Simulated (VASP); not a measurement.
Crystal: ZrB.

```
Zr B
1.0
     3.47000    0.00000    0.00000
    -1.73500    3.00511    0.00000
     0.00000    0.00000    5.55200
Zr B
2 2
Direct
  0.00000 0.00000 0.00000
  0.00000 0.00000 0.50000
  0.33333 0.66667 0.25000
  0.66667 0.33333 0.75000
```

```yaml
Program: VASP 6.6.1
Task: relaxation of cell and atoms
Functional: PBE
Potentials_or_basis: VASP PAW PBE potentials, release 64 (Zr_sv, B)
Cutoff: 500 eV
k_mesh: 8 × 8 × 5
Occupations: methfessel-paxton, width 0.05 eV
Spin: no spin polarisation
```

At the start: pressure 10.6 GPa; volume 14.47 Å³/atom.

**Question.** How do energy, volume and symmetry change on relaxing?

**Answer.** Over 8 steps the energy falls by 153.8 meV/atom and the volume is 15.38 Å³/atom (+6.3 %); space group P6_3/mmc (No. 194, to 0.1 Å) before and after.

Step by step:
```
step  energy change (eV)  largest force (eV/Å)  pressure (GPa)  volume (Å³)
   1              0.0000                0.0000           10.55        57.89
   2             -0.4859                0.0000           -8.46        65.97
   3             -0.5291                0.0000           -5.04        64.17
   4             -0.6048                0.0000            0.51        61.26
   5             -0.6127                0.0000           -0.99        61.92
   6             -0.6127                0.0000           -1.10        61.97
   7             -0.6140                0.0000            0.71        61.23
   8             -0.6151                0.0000           -0.02        61.52
```

Final structure:
```xyz
4
Lattice="3.3920 0.0000 0.0000 -1.6960 2.9376 0.0000 0.0000 0.0000 6.1745" Properties=species:S:1:pos:R:3 pbc="T T T"
Zr    0.0000    0.0000    0.0000
Zr    0.0000    0.0000    3.0872
B     0.0000    1.9584    1.5436
B     1.6960    0.9792    4.6308
```

Run time: the PBE cell relaxation behind this (4 atoms in its input) needed 3.4 min on one MPI rank of Intel Xeon 8481C. Launch command: `mpirun -np 1 vasp_std > vasp.out`. The host was shared with other jobs, which can slow a run.
